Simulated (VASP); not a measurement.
# AlNi: single point with PBE

AlNi:

```
CELL_PARAMETERS angstrom
2.04263 -2.04260 0.00000
2.04263 2.04260 0.00000
0.00000 0.00000 2.90044
ATOMIC_POSITIONS crystal
Al 0.98615 0.00000 0.98621
Ni 0.50637 0.50000 0.50634
```

This cell differs from its parent crystal: atoms displaced along several vibrational modes.

```
Program                : VASP 6.6.1
Task                   : single point
Functional             : PBE
Potentials or basis    : VASP PAW PBE potentials, release 64 (Al, Ni)
Cutoff                 : 520 eV
k mesh                 : 16 × 16 × 16
Occupations            : gaussian, width 0.15 eV
Spin                   : no spin polarisation
Dipole correction      : no
Further INCAR settings : ALGO = Fast; EDIFF = 1e-06; NBANDS = 14
```

- Pressure: 0.4 GPa
- Largest force: 0.477 eV/Å
- Band gap on the k mesh: zero (an odd number of electrons rules out a gap without spin polarisation)

Forces in eV/Å, atoms in the order of the input:
```
Al   0.238 -0.238  0.337
Ni  -0.238  0.238 -0.337
```

Stress tensor (GPa, compression positive):
```
 0.53  0.08  0.34
 0.08  0.54 -0.34
 0.34 -0.34  0.14
```

Levels at points of the mesh, in eV from the Fermi level:
```csv
k point,band 3,band 4,band 5,band 6,band 7,band 8,band 9,band 10,band 11,band 12
"(0.00, 0.00, 0.00)",-3.17,-1.53,-1.52,-1.51,5.36,5.50,5.50,8.08,8.11,13.48
"(0.50, 0.00, 0.00)",-2.71,-2.22,-2.21,-1.44,-0.63,8.28,9.87,9.99,10.69,10.84
"(0.00, 0.50, 0.00)",-2.71,-2.23,-2.21,-1.44,-0.63,8.27,9.89,10.03,10.68,10.80
"(0.50, 0.50, 0.00)",-2.85,-2.82,-2.04,-2.04,-1.00,1.48,2.43,12.09,14.76,14.77
"(0.00, 0.00, 0.50)",-2.72,-2.21,-2.20,-1.43,-0.66,8.28,9.98,9.99,10.77,10.80
"(0.50, 0.00, 0.50)",-2.86,-2.82,-2.04,-2.03,-1.00,1.45,2.39,12.18,15.02,15.08
"(0.00, 0.50, 0.50)",-2.86,-2.86,-2.03,-2.02,-1.01,1.45,2.39,12.19,14.84,14.87
"(0.50, 0.50, 0.50)",-4.04,-0.98,-0.97,2.00,2.00,2.02,3.52,4.39,4.40,4.49
```

It took 3.5 min on 1 thread of Intel(R) Xeon(R) 6975P-C (Granite Rapids), with other jobs on the host, peak memory 0.77 GiB.

Caveat: the cell differs from its parent crystal (atoms displaced along several vibrational modes). Spin polarisation is off, so any magnetic state and its effect on volume and gap are missing.
